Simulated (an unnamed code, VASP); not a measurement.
**Ca2TiSiP4 in VASP and in the unnamed code**

INCAR

```
SYSTEM = Ca2TiSiP4
ALGO = Normal
EDIFF = 1E-6
EDIFFG = -0.04
ENCUT = 600
GGA = PE
IBRION = 2
ISIF = 3
ISMEAR = 0
LASPH = .True.
LCHARG = .False.
LREAL = .False.
LWAVE = .False.
NELM = 100
NSW = 90
PREC = Accurate
SIGMA = 0.1
```

KPOINTS

```
k-points
0
Gamma
  4 4 4
  0 0 0
```

The input POSCAR:

```
Ca2TiSiP4
1.0
    4.8551180700      0.0000000000      0.0000000000
    0.0000000000      4.8551180700      0.0000000000
    0.0000000000      0.0000000000      4.8551180700
Ca Ti Si P
2 1 1 4
Direct
    0.5000000000      0.0000000000      0.0000000000
    0.0000000000      0.5000000000      0.0000000000
    0.5000000000      0.5000000000      0.5000000000
    0.0000000000      0.0000000000      0.5000000000
    0.7500000000      0.2500000000      0.2500000000
    0.2500000000      0.7500000000      0.2500000000
    0.2500000000      0.2500000000      0.7500000000
    0.7500000000      0.7500000000      0.7500000000
```

Input for the unnamed code:

```yaml
crystal:
  lattice:
    - [4.85511807, 0.0, 0.0]
    - [0.0, 4.85511807, 0.0]
    - [0.0, 0.0, 4.85511807]
  atoms:
    - { symbol: Ca, position: [0.5, 0.0, 0.0] }
    - { symbol: Ca, position: [0.0, 0.5, 0.0] }
    - { symbol: Ti, position: [0.5, 0.5, 0.5] }
    - { symbol: Si, position: [0.0, 0.0, 0.5] }
    - { symbol: P, position: [0.75, 0.25, 0.25] }
    - { symbol: P, position: [0.25, 0.75, 0.25] }
    - { symbol: P, position: [0.25, 0.25, 0.75] }
    - { symbol: P, position: [0.75, 0.75, 0.75] }
basis:
  ecutwfc: 420
kpoints:
  mp_grid: { grid: [4, 4, 4] }
hamiltonian:
  xc: pbe
scf:
  occupations: { method: gaussian, width: 0.1 }
  lower_state_search: "off"
output:
  forces: true
  stress: true
  eigenvalues: true
relax:
  adjacent_minimum: "off"
  f_tol: 0.04
  max_steps: 70
  cell: { stress_tol: 0.4 }
```

Alike in both runs: task relaxation of cell and atoms; functional PBE; k mesh 4 × 4 × 4; occupations gaussian, width 0.1 eV; no spin polarisation.

```csv
,VASP,unnamed code
version,VASP 6.6.1,unnamed code
potentials or method,"VASP PAW PBE potentials, release 64 (Ca_sv, Ti_sv, Si, P)","scalar-relativistic, plane waves, PAW"
plane-wave cutoff (eV),600,420
valence electrons in the cell,56,56
```

```csv
,VASP,unnamed code,unnamed code less VASP
"gap on the k mesh at the Fermi level, each at its own relaxed structure (eV)",none,none,-
relaxed volume (Å³/atom),25.63,25.71,+0.081
relaxed length of the cell vector where the two differ most in proportion (Å),5.669,5.677,+0.0080
```

A gap of «none» marks a metal or a gap that the smearing closes.

Noted on VASP's run: the volume moved by over 15 %.

How long it took:

|  | VASP | unnamed code |
| --- | --- | --- |
| wall time | not given | 242 s |
| run on | 1 core | 1 thread |
| processor | Intel Xeon 6975P-C (Granite Rapids) | Intel Xeon at 2.5 GHz (Skylake/Cascade Lake) |
| launch command | `mpirun -np 1 vasp_std > vasp.out` | `dft run input.yaml --threads 1 --pin off --max-ram 2560MiB --backend cpu --events-out ev --progress --plain --runs-dir out` |

Each run was timed once on a host shared with other jobs, which can slow it. The unnamed code's time covers its whole relaxation, of 12 steps. The unnamed code was a development build. These times show the scale of the cost.
